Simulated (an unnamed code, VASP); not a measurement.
# SbMo: VASP beside the unnamed code

```xyz
4
Lattice="4.5559 0.0000 0.0000 -2.2779 3.9455 0.0000 0.0000 0.0000 7.4260" Properties=species:S:1:pos:R:3 pbc="T T T"
Mo    0.0000    2.6303    0.0000
Mo    2.2779    1.3152    3.7130
Sb    0.0000    2.6303    2.7922
Sb    2.2779    1.3152    6.5052
```

Alike in both runs: task relaxation of cell and atoms; functional PBE; k mesh 9 × 9 × 5; occupations fermi-dirac, width 0.05 eV; no spin polarisation.

|  | VASP | unnamed code |
| --- | --- | --- |
| version | VASP 6.6.1 | unnamed code |
| potentials or method | VASP PAW PBE potentials, release 64 (Mo_sv, Sb) | PAW with the unnamed code's default frozen-core files, scalar-relativistic |
| plane-wave cutoff (eV) | 600 | 420 |
| valence electrons in the cell | 38 | 58 |

```csv
,VASP,unnamed code,unnamed code less VASP
relaxed volume (Å³/atom),25.44,25.46,+0.023
relaxed cell length with the largest relative difference (Å),5.452,5.454,+0.0017
```

VASP's potentials hold 38 valence electrons a cell and the unnamed code's 58, so a difference there can come from the potentials and not from the codes.

Neither program's run includes spin-orbit coupling. Noted on VASP's run: the volume moved by over 15 %.
